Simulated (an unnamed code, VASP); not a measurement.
## H: VASP beside the unnamed code

```
H
1.0
    -1.76273    1.76273    2.19381
     1.76273   -1.76273    2.19381
     1.76273    1.76273   -2.19381
H
2
Cartesian
  0.0000 0.0000 4.0080
  0.0000 0.0000 0.3796
```

Alike in both runs: functional PBEsol; k mesh 10 × 10 × 10; no spin polarisation.

The unnamed code relaxed the structure, and its values are those at the end. VASP's run is a single point on that final structure, the one shown.

```csv
,VASP,unnamed code
version,VASP 6.6.1,unnamed code
potentials or method,"VASP PAW PBE potentials, release 64 (H)","PAW with the unnamed code's default frozen-core files, scalar-relativistic"
plane-wave cutoff (eV),500,420
occupations,"gaussian, width 0.01 eV",fixed
valence electrons in the cell,2,2
```

The unnamed code gave:

| Item | Value |
| --- | --- |
| gap on the k mesh at the Fermi level (eV) | 8.89 |
| pressure (GPa) | 0.0 |
| rms of the force components (eV/Å) | 0.000 |

Question: Which values does VASP return?

Answer: gap on the k mesh at the Fermi level (eV): 8.88; pressure (GPa): -0.2; rms of the force components (eV/Å): 0.004.

VASP's potentials were made for PBE, not for PBEsol.

Time and hardware:

- unnamed code: 2.7 s of wall time on 1 thread of an Arm Neoverse V1, started by `dft run input.yaml --threads 1 --pin off --max-ram 3072MiB --backend cpu --events-out ev --progress --plain --runs-dir out`.

Each time is that of a single run on a shared host, so it is rough. The unnamed code's time covers its whole relaxation, of 3 steps. The unnamed code was a development build. These times show the scale of the cost.
